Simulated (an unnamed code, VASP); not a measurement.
# TlAgS2 in VASP and in the unnamed code

The input INCAR:

```
SYSTEM = TlAgS2
ALGO = Normal
EDIFF = 1E-7
ENCUT = 520
GGA = PE
ISIF = 2
ISMEAR = -1
LASPH = .TRUE.
LCHARG = .FALSE.
LREAL = .FALSE.
LWAVE = .FALSE.
NBANDS = 26
NELM = 100
PREC = Accurate
SIGMA = 0.02
```

KPOINTS

```
k-points
0
G
  6 6 4
  0 0 0
```

File POSCAR:

```
TlAgS2
1.0
    4.1172285864      0.0000000000      0.0000000000
    0.0000000000      4.1172285864      0.0000000000
    0.0000000000      0.0000000000      5.8703570678
Ag S Tl
1 2 1
Direct
    0.0000000000      0.0000000000      0.0000000000
    0.0000000000      0.5000000000      0.2408631356
    0.5000000000      0.0000000000      0.7591368644
    0.5000000000      0.5000000000      0.5000000000
```

Input for the unnamed code:

```yaml
crystal:
  lattice:
    - [4.1172285864, 0.0, 0.0]
    - [0.0, 4.1172285864, 0.0]
    - [0.0, 0.0, 5.8703570678]
  atoms:
    - { symbol: Ag, position: [0.0, 0.0, 0.0] }
    - { symbol: S, position: [0.0, 0.5, 0.2408631356] }
    - { symbol: Tl, position: [0.5, 0.5, 0.5] }
    - { symbol: S, position: [0.5, 0.0, 0.7591368644] }
kpoints:
  mp_grid: { grid: [6, 6, 4] }
hamiltonian:
  xc: pbe
scf:
  occupations: { method: fermi_dirac, width: 0.02 }
  n_extra_bands: 5
output:
  forces: true
  stress: true
  eigenvalues: true
```

Alike in both runs: task single point; functional PBE; k mesh 6 × 6 × 4; occupations fermi-dirac, width 0.02 eV; no spin polarisation.

```csv
,VASP,unnamed code
version,VASP 6.6.1,unnamed code
potentials or method,"VASP PAW PBE potentials, release 64 (Ag, S, Tl_d)","plane waves, PAW"
plane-wave cutoff (eV),520,420
valence electrons in the cell,36,44
```

```tsv
	VASP	unnamed code	unnamed code less VASP
pressure (GPa)	3.4	3.5	+0.10
rms of the force components (eV/Å)	0.028	0.031	+0.0025
```

VASP's potentials hold 36 valence electrons a cell and the unnamed code's 44, so a difference there can come from the potentials and not from the codes.

Spin-orbit coupling is off throughout.

Run times:

- unnamed code: 4.3 s of wall time on 2 threads of an Arm Neoverse V1, started by `dft run input.yaml --threads 2 --pin off --max-ram 2764MiB --backend cpu --events-out ev --progress --plain --runs-dir out`.

Each time is that of a single run on a host shared with other jobs, which can slow it. A time includes anything else that the run computed. The unnamed code was a development build. These times show the scale of the cost.
